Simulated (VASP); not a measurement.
Mn, 1 atom in the cell. The structure is cubic, space group Im-3m (No. 229). The conventional cell has a = 2.787 Å, b = 2.787 Å, c = 2.787 Å, α = 90.00°, β = 90.00°, γ = 90.00°. Mn (site symmetry m-3m) has 14 Mn at 2.41 to 2.79 Å within 3.2 Å. This isn't the form of Mn at room conditions, which is a 58-atom cubic cell.

```yaml
Program: VASP 6.6.1
Task: single point
Functional: PBE
Potentials_or_basis: VASP PAW PBE potentials, release 64 (Mn_sv)
Cutoff: 680 eV
k_mesh: 6 × 6 × 6
Occupations: gaussian, width 0.1 eV
Spin: collinear spin, ferromagnetic start
Starting_moments: "[0.76] μB"
Hubbard_terms: Mn d U = 3.3 eV
Dipole_correction: no
Further_INCAR_settings: ALGO = Normal; EDIFF = 1e-06; NBANDS = 18
```

Potentials or basis: VASP PAW PBE potentials, release 64 (Mn_sv).

Command:

```bash
$ cat potpaw_PBE.64/Mn_sv/POTCAR > POTCAR
$ mpirun -np 1 vasp_std > vasp.out
```

Hardware: 1 thread of AMD EPYC 7R13 Processor (Zen 3), with other jobs on the host.

**Question.** Estimate the wall time of this run.

**Answer.** Wall time 22 s on 1 thread of AMD EPYC 7R13 Processor (Zen 3), on a shared host, peak memory 0.12 GiB. Counts: scf iterations 22, k points 16.
